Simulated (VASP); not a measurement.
# Se (P6/mmm) in VASP: further runs

The runs below take Se through single point, with PBE.

Everything below comes from runs of VASP 6.6.1. Logs are shortened: lines on timing, memory, paths and dates and some standing lists are left out, and cuts for length are marked.

### Step 1. The cell of the first run

It takes space group P6/mmm (No. 191, hexagonal). The conventional cell has a = 3.132 Å, b = 3.132 Å, c = 2.619 Å, α = 90.00°, β = 90.00°, γ = 120.00°. Se (site symmetry 6/mmm) has 8 Se at 2.62 to 3.13 Å within 3.5 Å.

This isn't the form of Se at room conditions, which is trigonal, of chains.

### Step 2. Single point, PBE

The input, POSCAR:

```
Se
1.0
    3.1320713996      0.0000000000      0.0000000000
   -1.5660356998      2.7124533985      0.0000000000
    0.0000000000      0.0000000000      2.6193928513
Se
1
Direct
    0.0000000000      0.0000000000      0.0000000000
```

The input, INCAR.step1:

```
SYSTEM = Se
  PREC = Accurate
  ENCUT = 400
  EDIFF = 1E-6
  ISMEAR = -1
  SIGMA = 0.1
  LREAL = .False.
  LASPH = .True.
  NELM = 120
  ALGO = Normal
  ISIF = 2
  LWAVE = .False.
  LCHARG = .True.
  GGA = PE
  NBANDS = 9
  GGA_COMPAT = .False.
  NEDOS = 2001
  LORBIT = 11
```

The input, KPOINTS.step1:

```
regular mesh
0
Gamma
  16 16 15
  0 0 0
```

The input, INCAR.step2:

```
SYSTEM = Se
  PREC = Accurate
  ENCUT = 400
  EDIFF = 1E-6
  ISMEAR = -5
  SIGMA = 0.1
  LREAL = .False.
  LASPH = .True.
  NELM = 120
  ALGO = Normal
  ISIF = 2
  LWAVE = .False.
  LCHARG = .False.
  GGA = PE
  LORBIT = 11
  NEDOS = 1001
  ICHARG = 11
  GGA_COMPAT = .False.
```

The input, KPOINTS.step2:

```
regular mesh
0
Gamma
  24 24 23
  0 0 0
```

Potentials or basis: VASP PAW PBE potentials, release 64 (Se).

Command:

```bash
> cat potpaw_PBE.64/Se/POTCAR > POTCAR
> cp INCAR.step1 INCAR
> cp KPOINTS.step1 KPOINTS
> mpirun -np 1 vasp_std > vasp.out
> cp INCAR.step2 INCAR
> cp KPOINTS.step2 KPOINTS
> mpirun -np 1 vasp_std > vasp.out
```

OUTCAR:

```text
SYSTEM = Se
   PREC = Accurate
   ENCUT = 400
   EDIFF = 1E-6
   ISMEAR = -5
   LREAL = .False.
   LASPH = .True.
   NELM = 120
   ISIF = 2
   GGA = PE
   LORBIT = 11
   ICHARG = 11

 ion  position               nearest neighbor table
   1  0.000  0.000  0.000-

  LATTYP: Found a hexagonal cell.
 ALAT       =     3.1320713996
 C/A-ratio  =     0.8363132627

  Lattice vectors:

 A1 = (   3.1320713996,   0.0000000000,   0.0000000000)
 A2 = (  -1.5660356998,   2.7124533985,   0.0000000000)
 A3 = (   0.0000000000,   0.0000000000,   2.6193928513)

Analysis of symmetry for initial positions (statically):
=====================================================================
 Subroutine PRICEL returns:
 Original cell was already a primitive cell.

 Routine SETGRP: Setting up the symmetry group for a
 hexagonal supercell.

 Subroutine GETGRP returns: Found 24 space group operations
 (whereof 24 operations were pure point group operations)
 out of a pool of 24 trial point group operations.

The static configuration has the point symmetry D_6h.

Analysis of symmetry for dynamics (positions and initial velocities):
=====================================================================
 Subroutine PRICEL returns:
 Original cell was already a primitive cell.

 Routine SETGRP: Setting up the symmetry group for a
 hexagonal supercell.

 Subroutine GETGRP returns: Found 24 space group operations
 (whereof 24 operations were pure point group operations)
 out of a pool of 24 trial point group operations.

The dynamic configuration has the point symmetry D_6h.

 Subroutine INISYM returns: Found 24 space group operations
 (whereof 24 operations are pure point group operations),
 and found     1 'primitive' translations

----------------------------------------------------------------------------------------

                                     Primitive cell

  volume of cell :      22.2533

  direct lattice vectors                    reciprocal lattice vectors
     3.132071400  0.000000000  0.000000000     0.319277524  0.184334964  0.000000000
    -1.566035700  2.712453399  0.000000000     0.000000000  0.368669928  0.000000000
     0.000000000  0.000000000  2.619392851     0.000000000  0.000000000  0.381767859

  length of vectors
     3.132071400  3.132071400  2.619392851     0.368669928  0.368669928  0.381767859

  position of ions in fractional coordinates (direct lattice)
     0.000000000  0.000000000  0.000000000

[... 75 lines left out ...]
   ENCUT  =  400.0 eV  29.40 Ry    5.42 a.u.   5.11  5.11  4.27*2*pi/ulx,y,z
   NELM   =    120;   NELMIN=  2; NELMDL=  0     # of ELM steps
   EDIFF  = 0.1E-05   stopping-criterion for ELM
   LREAL  =      F    real-space projection
   EDIFFG = 0.1E-04   stopping-criterion for IOM
   NSW    =      0    number of steps for IOM
   IBRION =     -1    ionic relax: 0-MD 1-quasi-New 2-CG
   NFREE  =      0    steps in history (QN), initial steepest desc. (CG)
   ISIF   =      2    stress and relaxation
   ISYM   =      2    0-nonsym 1-usesym 2-fastsym
   POTIM  = 0.5000    time-step for ionic-motion
   TEBEG  =    0.0;   TEEND  =   0.0 temperature during run
   PSTRESS=    0.0 pullay stress
   NELECT =       6.0000    total number of electrons
   NUPDOWN=      -1.0000    fix difference up-down
   EMIN   =  10.00;   EMAX   =-10.00  energy-range for DOS
   EFERMI =   0.00;   METHOD = LEGACY
   ISMEAR =    -5;   SIGMA  =   0.10  broadening in eV -4-tet -1-fermi 0-gaus
   EFERMI_NEDOS =   21; number of points for ismear=-14 and -15
   IALGO  =     38    algorithm
   IMIX   =      4    mixing-type and parameters
     AMIX     =   0.40;   BMIX     =  1.00
     AMIX_MAG =   1.60;   BMIX_MAG =  1.00
  volume/ion in A,a.u.               =      22.25       150.17
  Fermi-wavevector in a.u.,A,eV,Ry     =   1.057614  1.998600 15.218751  1.118547
  Thomas-Fermi vector in A             =   2.192893
   LORBIT       =     11    0 simple, 1 ext, 2 COOP (PROOUT), +10 PAW based schemes
   GGA     = PE    functional components
   LHFCALC =     F    Hartree Fock is set to
   AEXX    =    0.0000 exact exchange contribution
   IVDW    =     0    specifies the selected vdW correction
   LEPSILON=     F    determine dielectric tensor
   LRPA    =     F    only Hartree local field effects (RPA)
 non-spin polarized calculation
 Fermi weights with tetrahedron method with Bloechl corrections
  energy-cutoff  :      400.00
  volume of cell :       22.25
 maximum number of plane-waves:       416

 number of electron       6.0000003 magnetization

 Free energy of the ion-electron system (eV)
  ---------------------------------------------------
  ext. energy  EPLUGINS =         0.00000000
  ---------------------------------------------------
  free energy    TOTEN  =        -3.09965871 eV

  energy without entropy =       -3.09965871  energy(sigma->0) =       -3.09965871

 E-fermi :   4.4873     XC(G=0): -10.0639

 val. band max:        4.5837217587   @ k =   0.2083   0.0833   0.1739
 cond. band min:       4.4153097838   @ k =   0.3333   0.0833   0.2174
 fundamental gap:     -0.1684119749
 Fermi energy:         4.4873159669

 k-point     1 :       0.0000    0.0000    0.0000
  band No.  band energies     occupation
      1     -11.2731      2.00000
      2       5.5811      0.00000
      3       5.5811      0.00000
      4       8.4353      0.00000
      5      11.8200      0.00000
      6      15.0138      0.00000
      7      15.4499      0.00000
[... 221 lines left out ...]
 k-point    24 :       0.4583    0.0417    0.0000
  band No.  band energies     occupation
      1      -9.2627      2.00000
      2      -1.6800      2.00000
      3       3.5677      2.00000
      4       9.7056      0.00000
      5      10.4975      0.00000
      6      17.4931      0.00000
      7      20.8705      0.00000

 [... further k-points ...]
[... 5 lines left out ...]
  --------------------------------------------------------------------------------------
  -------------------------------------------------------------------------------------
  Total        0.0350411      0.0350411     -0.0254396      0.0000000     -0.0000000      0.0000000
  in kB        2.5228621      2.5228621     -1.8315785      0.0000000     -0.0000000      0.0000000
  external PRESSURE =       1.0713819 kB  Pullay stress =       0.0000000 kB

 VOLUME and BASIS-vectors are now :
 -----------------------------------------------------------------------------
  energy-cutoff  :      400.00
  volume of cell :       22.25
      direct lattice vectors                 reciprocal lattice vectors
     3.132071400  0.000000000  0.000000000     0.319277524  0.184334964  0.000000000
    -1.566035700  2.712453399  0.000000000     0.000000000  0.368669928  0.000000000
     0.000000000  0.000000000  2.619392851     0.000000000  0.000000000  0.381767859

 POSITION                                       TOTAL-FORCE (eV/Angst)
 -----------------------------------------------------------------------------------
      0.00000      0.00000      0.00000        -0.000000      0.000000      0.000000
 -----------------------------------------------------------------------------------
    total drift:                               -0.000000     -0.000000     -0.000000

  FREE ENERGIE OF THE ION-ELECTRON SYSTEM (eV)
  ---------------------------------------------------
  free  energy   TOTEN  =        -3.0996587119 eV

  energy  without entropy=       -3.0996587119  energy(sigma->0) =       -3.09965871

 total charge

# of ion       s       p       d       tot
------------------------------------------
    1        1.535   2.065   0.049   3.648
```

OSZICAR.step1:

```text
N       E                     dE             d eps       ncg     rms          rms(c)
DAV:   1     0.727962553665E+01    0.72796E+01   -0.24603E+03  4384   0.459E+02
DAV:   2    -0.289270977943E+01   -0.10172E+02   -0.98656E+01  5903   0.664E+01
DAV:   3    -0.311487070841E+01   -0.22216E+00   -0.22057E+00  5077   0.908E+00
DAV:   4    -0.311530376496E+01   -0.43306E-03   -0.43301E-03  5926   0.469E-01
DAV:   5    -0.311530418389E+01   -0.41892E-06   -0.41821E-06  5143   0.120E-02    0.333E+00
DAV:   6    -0.311427863789E+01    0.10255E-02   -0.31490E-03  4930   0.303E-01    0.199E+00
DAV:   7    -0.311479388669E+01   -0.51525E-03   -0.56032E-03  4791   0.420E-01    0.650E-02
DAV:   8    -0.311479213277E+01    0.17539E-05   -0.26961E-04  4721   0.986E-02    0.977E-03
DAV:   9    -0.311479437777E+01   -0.22450E-05   -0.43795E-06  5637   0.153E-02    0.597E-03
DAV:  10    -0.311479486184E+01   -0.48407E-06   -0.99516E-07  4797   0.680E-03
   1 F= -.31147949E+01 E0= -.31028033E+01  d E =-.239831E-01
```

Run time: 59 s. Hardware: 1 thread of Intel Xeon (Emerald Rapids), shared host; peak memory 0.2 GiB.

Results:

* Valence electrons inside the program's atomic spheres: Se 3.65

### Step 3. Single point, PBE (14.46 Å³/atom)

This run uses another cell than the first one, of 14.46 Å³/atom.

The input, POSCAR:

```
Se
1.0
    2.6332847195      0.0000000000      0.0000000000
   -1.3166423597      2.2804914625      0.0000000000
    0.0000000000      0.0000000000      2.4086941848
Se
1
Direct
    0.0000000000      0.0000000000      0.0000000000
```

The input, INCAR.step1:

```
ALGO     = Normal         # electronic algorithm
EDIFF    = 1E-6           # SCF threshold, eV
ENCUT    = 400            # plane-wave cutoff, eV
GGA      = PE             # functional
GGA_COMPAT= F            
ISIF     = 2              # what is computed and relaxed
ISMEAR   = -1             # smearing method
LASPH    = T              # aspherical terms in the spheres
LCHARG   = T              # write CHGCAR
LORBIT   = 11             # projections on sites
LREAL    = F              # projectors in reciprocal space
LWAVE    = F              # write WAVECAR
NBANDS   = 9              # bands
NEDOS    = 2001           # points of the DOS
NELM     = 120            # most SCF steps
PREC     = Accurate       # precision mode
SIGMA    = 0.1            # smearing width, eV
```

The input, KPOINTS.step1:

```
k-points
0
Gamma
  16 16 15
```

The input, INCAR.step2:

```
ALGO     = Normal         # electronic algorithm
EDIFF    = 1E-6           # SCF threshold, eV
ENCUT    = 400            # plane-wave cutoff, eV
GGA      = PE             # functional
GGA_COMPAT= F            
ICHARG   = 11             # starting density
ISIF     = 2              # what is computed and relaxed
ISMEAR   = -5             # smearing method
LASPH    = T              # aspherical terms in the spheres
LCHARG   = F              # write CHGCAR
LORBIT   = 11             # projections on sites
LREAL    = F              # projectors in reciprocal space
LWAVE    = F              # write WAVECAR
NBANDS   = 9              # bands
NEDOS    = 1001           # points of the DOS
NELM     = 120            # most SCF steps
PREC     = Accurate       # precision mode
SIGMA    = 0.1            # smearing width, eV
```

The input, KPOINTS.step2:

```
k-points
0
Gamma
  24 24 23
```

Potentials or basis: VASP PAW PBE potentials, release 64 (Se).

Command:

```bash
> cat potpaw_PBE.64/Se/POTCAR > POTCAR
> cp INCAR.step1 INCAR
> cp KPOINTS.step1 KPOINTS
> mpirun -np 1 vasp_std > vasp.out
> cp INCAR.step2 INCAR
> cp KPOINTS.step2 KPOINTS
> mpirun -np 1 vasp_std > vasp.out
```

OUTCAR:

```text
EDIFF = 1E-6
   ENCUT = 400
   GGA = PE
   ICHARG = 11
   ISIF = 2
   ISMEAR = -5
   LASPH = T
   LORBIT = 11
   LREAL = F
   NELM = 120
   PREC = Accurate

 ion  position               nearest neighbor table
   1  0.000  0.000  0.000-

  LATTYP: Found a hexagonal cell.
 ALAT       =     2.6332847195
 C/A-ratio  =     0.9147108807

  Lattice vectors:

 A1 = (   2.6332847195,   0.0000000000,   0.0000000000)
 A2 = (  -1.3166423597,   2.2804914625,   0.0000000000)
 A3 = (   0.0000000000,   0.0000000000,   2.4086941848)

Analysis of symmetry for initial positions (statically):
=====================================================================
 Subroutine PRICEL returns:
 Original cell was already a primitive cell.

 Routine SETGRP: Setting up the symmetry group for a
 hexagonal supercell.

 Subroutine GETGRP returns: Found 24 space group operations
 (whereof 24 operations were pure point group operations)
 out of a pool of 24 trial point group operations.

The static configuration has the point symmetry D_6h.

Analysis of symmetry for dynamics (positions and initial velocities):
=====================================================================
 Subroutine PRICEL returns:
 Original cell was already a primitive cell.

 Routine SETGRP: Setting up the symmetry group for a
 hexagonal supercell.

 Subroutine GETGRP returns: Found 24 space group operations
 (whereof 24 operations were pure point group operations)
 out of a pool of 24 trial point group operations.

The dynamic configuration has the point symmetry D_6h.

 Subroutine INISYM returns: Found 24 space group operations
 (whereof 24 operations are pure point group operations),
 and found     1 'primitive' translations

----------------------------------------------------------------------------------------
[... 111 lines left out ...]
   IMIX   =      4    mixing-type and parameters
     AMIX     =   0.40;   BMIX     =  1.00
     AMIX_MAG =   1.60;   BMIX_MAG =  1.00
  volume/ion in A,a.u.               =      14.46        97.61
  Fermi-wavevector in a.u.,A,eV,Ry     =   1.220926  2.307215 20.281658  1.490660
  Thomas-Fermi vector in A             =   2.356126
   LORBIT       =     11    0 simple, 1 ext, 2 COOP (PROOUT), +10 PAW based schemes
   GGA     = PE    functional components
   LHFCALC =     F    Hartree Fock is set to
   AEXX    =    0.0000 exact exchange contribution
   IVDW    =     0    specifies the selected vdW correction
   LEPSILON=     F    determine dielectric tensor
   LRPA    =     F    only Hartree local field effects (RPA)
 non-spin polarized calculation
 Fermi weights with tetrahedron method with Bloechl corrections
  energy-cutoff  :      400.00
  volume of cell :       14.46
 maximum number of plane-waves:       284
 NGX is ok and might be reduce to    18

 number of electron       5.9999997 magnetization

 Free energy of the ion-electron system (eV)
  ---------------------------------------------------
  ext. energy  EPLUGINS =         0.00000000
  ---------------------------------------------------
  free energy    TOTEN  =        -1.94900212 eV

  energy without entropy =       -1.94900212  energy(sigma->0) =       -1.94900212

 E-fermi :  10.8017     XC(G=0): -12.1185

 val. band max:       10.9549628990   @ k =   0.3333   0.0417   0.1739
 cond. band min:      10.6731692191   @ k =   0.2083   0.1250   0.1739
 fundamental gap:     -0.2817936799
 Fermi energy:        10.8016884695

 k-point     1 :       0.0000    0.0000    0.0000
  band No.  band energies     occupation
      1      -9.7649      2.00000
      2      14.0908      0.00000
      3      14.3465      0.00000
      4      14.3465      0.00000
      5      18.4644      0.00000
      6      22.7990      0.00000
      7      22.7990      0.00000
      8      23.8431      0.00000
      9      26.1629      0.00000
[... 265 lines left out ...]
 k-point    24 :       0.4583    0.0417    0.0000
  band No.  band energies     occupation
      1      -4.8249      2.00000
      2       0.1361      2.00000
      3       9.8289      2.00000
      4      16.4929      0.00000
      5      17.6298      0.00000
      6      25.4538      0.00000
      7      26.9579      0.00000
      8      27.8731      0.00000
      9      35.8697      0.00000

 [... further k-points ...]
[... 5 lines left out ...]
  --------------------------------------------------------------------------------------
  -------------------------------------------------------------------------------------
  Total        6.4517726      6.4517726      6.5319716      0.0000000     -0.0000000      0.0000000
  in kB      714.6307457    714.6307457    723.5139903      0.0000000     -0.0000000      0.0000000
  external PRESSURE =     717.5918272 kB  Pullay stress =       0.0000000 kB

 VOLUME and BASIS-vectors are now :
 -----------------------------------------------------------------------------
  energy-cutoff  :      400.00
  volume of cell :       14.46
      direct lattice vectors                 reciprocal lattice vectors
     2.633284720  0.000000000  0.000000000     0.379753846  0.219250985  0.000000000
    -1.316642360  2.280491463  0.000000000     0.000000000  0.438501970  0.000000000
     0.000000000  0.000000000  2.408694185     0.000000000  0.000000000  0.415162708

 POSITION                                       TOTAL-FORCE (eV/Angst)
 -----------------------------------------------------------------------------------
      0.00000      0.00000      0.00000         0.000000      0.000000      0.000000
 -----------------------------------------------------------------------------------
    total drift:                               -0.000000     -0.000000     -0.000000

  FREE ENERGIE OF THE ION-ELECTRON SYSTEM (eV)
  ---------------------------------------------------
  free  energy   TOTEN  =        -1.9490021198 eV

  energy  without entropy=       -1.9490021198  energy(sigma->0) =       -1.94900212

 total charge

# of ion       s       p       d       tot
------------------------------------------
    1        1.561   2.232   0.164   3.957
```

OUTCAR.step1:

```text
EDIFF = 1E-6
   ENCUT = 400
   GGA = PE
   ISIF = 2
   ISMEAR = -1
   LASPH = T
   LORBIT = 11
[... 507 lines left out ...]
      0.00000      0.00000      0.00000         0.000000      0.000000      0.000000
 -----------------------------------------------------------------------------------
    total drift:                               -0.000000      0.000000     -0.000000

  FREE ENERGIE OF THE ION-ELECTRON SYSTEM (eV)
  ---------------------------------------------------
  free  energy   TOTEN  =        -1.9617003641 eV

  energy  without entropy=       -1.9476829148  energy(sigma->0) =       -1.95469164

 total charge

# of ion       s       p       d       tot
------------------------------------------
    1        1.560   2.232   0.164   3.956
```

Wall time 54 s (1 thread of Intel Xeon 8481C, shared host); peak memory 0.19 GiB.

Results:

```
Valence electrons inside the program's atomic spheres : Se 3.96
```

### Step 4. Single point, PBE (8.90 Å³/atom)

This run uses another cell than the first one, of 8.90 Å³/atom.

The input, POSCAR:

```
Se
1.0
    2.2270273108      0.0000000000      0.0000000000
   -1.1135136554      1.9286622260      0.0000000000
    0.0000000000      0.0000000000      2.0723964945
Se
1
Direct
    0.0000000000      0.0000000000      0.0000000000
```

The input, INCAR.step1:

```
SYSTEM = Se
PREC = Accurate
ENCUT = 400
EDIFF = 1E-6
ISMEAR = -1
SIGMA = 0.1
LREAL = .False.
LASPH = .True.
NELM = 120
ALGO = Normal
ISIF = 2
LWAVE = .False.
LCHARG = .True.
GGA = PE
NBANDS = 9
GGA_COMPAT = .False.
NEDOS = 2001
LORBIT = 11
```

The input, KPOINTS.step1:

```
regular mesh
0
Gamma
  16 16 15
  0 0 0
```

The input, INCAR.step2:

```
SYSTEM = Se
PREC = Accurate
ENCUT = 400
EDIFF = 1E-6
ISMEAR = -5
SIGMA = 0.1
LREAL = .False.
LASPH = .True.
NELM = 120
ALGO = Normal
ISIF = 2
LWAVE = .False.
LCHARG = .False.
GGA = PE
LORBIT = 10
NEDOS = 2001
ICHARG = 11
GGA_COMPAT = .False.
```

The input, KPOINTS.step2:

```
regular mesh
0
Gamma
  24 24 23
  0 0 0
```

Command:

```bash
> cat potpaw_PBE.64/Se/POTCAR > POTCAR
> cp INCAR.step1 INCAR
> cp KPOINTS.step1 KPOINTS
> mpirun -np 1 vasp_std > vasp.out
> cp INCAR.step2 INCAR
> cp KPOINTS.step2 KPOINTS
> mpirun -np 1 vasp_std > vasp.out
```

Wall time 32 s (1 thread of Intel Xeon 8481C, shared host); peak memory 0.15 GiB.

The run converged. Its results:

- Valence electrons inside the program's atomic spheres: Se 4.86

Levels at points of the mesh, in eV from the Fermi level:
```csv
k point,band 1,band 2,band 3,band 4,band 5,band 6,band 7
"(0.00, 0.00, 0.00)",-28.65,4.50,7.23,7.59,7.59,13.35,13.35
"(0.50, 0.00, 0.00)",-19.17,-17.53,-0.41,4.57,12.29,17.96,18.28
```
